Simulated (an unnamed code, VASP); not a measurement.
## MnSi7C8: VASP beside the unnamed code

File INCAR:

```
PREC = Accurate ; ENCUT = 700
EDIFF = 1E-6 ; ISMEAR = 0
SIGMA = 0.05 ; LREAL = Auto
LASPH = T ; NELM = 200
ALGO = Normal ; ISIF = 2
LWAVE = F ; LCHARG = F
ISPIN = 2 ; MAGMOM = 3 0 0 0 0 0 0 0 0 0 0 0 0 0 0 0
LORBIT = 11 ; LMAXMIX = 4
LDAU = T ; LDAUTYPE = 2
LDAUL = 2 -1 -1 ; LDAUU = 3.5 0 0
LDAUJ = 0 0 0 ; LDAUPRINT = 1
GGA = PS ; NBANDS = 56
GGA_COMPAT = F
```

The input KPOINTS:

```
regular mesh
0
Gamma
  3 3 3
```

File POSCAR:

```
MnSi7C8
1.0
    0.0000000000      4.3580000000      4.3580000000
    4.3580000000      0.0000000000      4.3580000000
    4.3580000000      4.3580000000      0.0000000000
Mn Si C
1 7 8
Direct
    0.0000000000      0.0000000000      1.0000000000
    0.9988277849      0.9988277849      0.5011722151
    0.9988277849      0.5011722151      0.9988277849
    0.9988277849      0.5011722151      0.5011722151
    0.5011722151      0.9988277849      0.9988277849
    0.5011722151      0.9988277849      0.5011722151
    0.5011722151      0.5011722151      0.9988277849
    0.5000000000      0.5000000000      0.5000000000
    0.1304116123      0.1304116123      0.1304116123
    0.1304116123      0.1304116123      0.6087651631
    0.1304116123      0.6087651631      0.1304116123
    0.1252462076      0.6249179308      0.6249179308
    0.6087651631      0.1304116123      0.1304116123
    0.6249179308      0.1252462076      0.6249179308
    0.6249179308      0.6249179308      0.1252462076
    0.6249179308      0.6249179308      0.6249179308
```

Input for the unnamed code:

```yaml
crystal:
  lattice:
    - [0.0, 4.358, 4.358]
    - [4.358, 0.0, 4.358]
    - [4.358, 4.358, 0.0]
  atoms:
    - { symbol: Mn, position: [0.0, 0.0, 1.0], spin: 3.0 }
    - { symbol: Si, position: [0.9988277849, 0.9988277849, 0.5011722151] }
    - { symbol: Si, position: [0.9988277849, 0.5011722151, 0.9988277849] }
    - { symbol: Si, position: [0.9988277849, 0.5011722151, 0.5011722151] }
    - { symbol: Si, position: [0.5011722151, 0.9988277849, 0.9988277849] }
    - { symbol: Si, position: [0.5011722151, 0.9988277849, 0.5011722151] }
    - { symbol: Si, position: [0.5011722151, 0.5011722151, 0.9988277849] }
    - { symbol: Si, position: [0.5, 0.5, 0.5] }
    - { symbol: C, position: [0.1304116123, 0.1304116123, 0.1304116123] }
    - { symbol: C, position: [0.1304116123, 0.1304116123, 0.6087651631] }
    - { symbol: C, position: [0.1304116123, 0.6087651631, 0.1304116123] }
    - { symbol: C, position: [0.1252462076, 0.6249179308, 0.6249179308] }
    - { symbol: C, position: [0.6087651631, 0.1304116123, 0.1304116123] }
    - { symbol: C, position: [0.6249179308, 0.1252462076, 0.6249179308] }
    - { symbol: C, position: [0.6249179308, 0.6249179308, 0.1252462076] }
    - { symbol: C, position: [0.6249179308, 0.6249179308, 0.6249179308] }
basis:
  ecutwfc: 420
  ecutrho_ratio: 4
kpoints:
  mp_grid: { grid: [3, 3, 3] }
hamiltonian:
  xc: pbesol
  hubbard: { sites: [{ site: 0, l: d, u_eff: 3.5 }] }
scf:
  occupations: { method: gaussian, width: 0.05 }
output:
  forces: true
  stress: true
  eigenvalues: true
  populations: true
  hubbard: { sites: [{ site: 0, l: d }] }
  write_density: true
  write_potential: true
  elf: true
  volumetric_format: npy
magnetization:
  spin_polarized: true
```

Alike in both runs: task single point; functional PBEsol; k mesh 3 × 3 × 3; occupations gaussian, width 0.05 eV; collinear spin; Hubbard terms Mn d U = 3.5 eV.

```csv
,VASP,unnamed code
version,VASP 6.6.1,unnamed code
potentials or method,"VASP PAW PBE potentials, release 64 (Mn_sv, Si, C)","scalar-relativistic, plane waves, PAW"
plane-wave cutoff (eV),700,420
valence electrons in the cell,75,75
```

The unnamed code gave:

- gap on the k mesh at the Fermi level (eV): none
- pressure (GPa): 4.5
- rms of the force components (eV/Å): 0.002
- net moment per atom (μB): 0.19
- size of the moment on the site where the two differ most (μB): 3.03

Problem. Estimate VASP's values.

Solution. gap on the k mesh at the Fermi level (eV): none; pressure (GPa): 4.2; rms of the force components (eV/Å): 0.057; net moment per atom (μB): 0.19; size of the moment on the site where the two differ most (μB): 3.31.

VASP's potentials were made for PBE, not for PBEsol. Site moments also hang on the region over which each program counts them. The programs project onto different local orbitals, so the same U acts differently, and such runs can settle in different states. Atom by atom the forces differ by 0.057 eV/Å (rms over components). A gap of «none» marks a metal or a gap that the smearing closes. The unnamed code's warnings: filled band counts differ across k points.

The k mesh is coarse, so the values compare programs but aren't converged.

Cost of the runs:

- unnamed code: 6 s of wall time on 4 threads of an Intel Xeon at 2.7 GHz, started by `dft run input.yaml --threads 4 --pin off --max-ram 8192MiB --backend cpu --events-out ev --progress --plain --runs-dir out`.

Each time is that of a single run on a shared host, so it is rough. A run may also have computed things that aren't shown. The unnamed code was a development build. These times show the scale of the cost.
